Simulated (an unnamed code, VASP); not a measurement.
**Two plane-wave programs on Be3Zn2Se5**

```
Be Zn Se
1.0
    -1.89454    9.47268    2.67928
     1.89454   -9.47268    2.67928
     1.89454    9.47268   -2.67928
Be Zn Se
3 2 5
Direct
  0.10000 0.00000 0.10000
  0.50000 0.00000 0.50000
  0.90000 0.00000 0.90000
  0.30000 0.00000 0.30000
  0.70000 0.00000 0.70000
  0.95000 0.75000 0.20000
  0.15000 0.75000 0.40000
  0.35000 0.75000 0.60000
  0.55000 0.75000 0.80000
  0.75000 0.75000 0.00000
```

Alike in both runs: task single point; functional PBE; k mesh 6 × 6 × 6; occupations gaussian, width 0.1 eV; no spin polarisation.

```csv
,VASP,unnamed code
version,VASP 6.6.1,unnamed code
potentials or method,"VASP PAW PBE potentials, release 64 (Be, Zn, Se)","scalar-relativistic, plane waves, PAW"
plane-wave cutoff (eV),520,420
valence electrons in the cell,60,110
```

VASP gave:

- gap on the k mesh at the Fermi level (eV): 2.58
- least direct gap on the mesh (eV): 2.59
- pressure (GPa): 3.7
- traceless stress, the component that is largest in VASP (GPa): 0.06
- rms of the force components (eV/Å): 0.665

Q: Which values does the unnamed code return?

A: gap on the k mesh at the Fermi level (eV): 2.59; least direct gap on the mesh (eV): 2.60; pressure (GPa): 3.4; traceless stress, the component that is largest in VASP (GPa): 0.06; rms of the force components (eV/Å): 0.656.

Atom by atom the forces differ by 0.009 eV/Å (rms over components). With one functional, cell and mesh, what is left measures potentials, basis and numerics. VASP's potentials hold 60 valence electrons a cell and the unnamed code's 110, so a difference there can come from the potentials and not from the codes.

Run times:

- unnamed code: 28 s of wall time on 4 threads of an Intel Xeon at 2.5 GHz (Skylake/Cascade Lake), started by `dft run input.yaml --threads 4 --pin off --max-ram 8192MiB --backend cpu --events-out ev --progress --plain --runs-dir out`.

Each run was timed once on a host shared with other jobs, which can slow it. A time includes anything else that the run computed. The unnamed code was a development build. These times show the scale of the cost.
